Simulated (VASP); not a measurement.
Input of a VASP 6.6.1 run:

File INCAR:

```
SYSTEM = TiMo59S119
PREC     = Accurate       ! precision mode
ENCUT    = 400            ! plane-wave cutoff, eV
EDIFF    = 1E-6           ! SCF threshold, eV
ISMEAR   = -1             ! smearing method
SIGMA    = 0.01           ! smearing width, eV
LREAL    = Auto         
LASPH    = .TRUE.         ! aspherical terms in the spheres
NELM     = 120            ! most SCF steps
ALGO     = Normal         ! electronic algorithm
ISIF     = 2              ! what is computed and relaxed
LWAVE    = .FALSE.        ! write WAVECAR
LCHARG   = .TRUE.         ! write CHGCAR
GGA      = PE             ! functional
LELF     = .TRUE.         ! ELF
LVHAR    = .TRUE.       
NELECT   = 1550.0       
NBANDS   = 871            ! bands
GGA_COMPAT= .FALSE.      
LUSENCCL = .FALSE.
```

Contents of KPOINTS:

```
regular mesh
0
G
  1 1 1
  0 0 0
```

The input POSCAR:

```
TiMo59S119
1.0
   15.6116446600      0.0000001400      0.0000000000
   -0.0000001500     16.2240970400      0.0000000000
    0.0000000000      0.0000000000     12.0827026900
Mo S Ti
59 119 1
Direct
   -0.0000732765      0.2215106327      0.2509508905
    0.0997601497      0.0552815349      0.2509759677
   -0.0000967216      0.1112331241      0.7509137842
    0.0998792937      0.2778962043      0.7509342266
    0.0009327706      0.5557291095      0.2509813473
    0.0991128156      0.3884183490      0.2508206217
[... 171 lines left out ...]
    0.9004888625      0.9440662144      0.1205537401
    0.6232067340      0.5424729580      0.2457277214
```

Potentials or basis: VASP PAW PBE potentials, release 64 (Mo_sv, S, Ti_sv).

Run with:

```console
$ cat potpaw_PBE.64/Mo_sv/POTCAR potpaw_PBE.64/S/POTCAR potpaw_PBE.64/Ti_sv/POTCAR > POTCAR
$ mpirun -np 1 vasp_gam > vasp.out
```

(1) Estimate the largest force.

## Answers

(1) 2.145 eV/Å.

Caveat: the k points lie up to 0.52 Å⁻¹ apart; the cell carries a net charge on a neutralising background, which shifts energy and pressure.

The PBE single point behind this (179 atoms in its input) needed 8.7 min (wall time) on one NVIDIA H100 GPU, with one MPI rank of AMD EPYC 7R13 (Zen 3). The host and GPU were shared with other jobs.
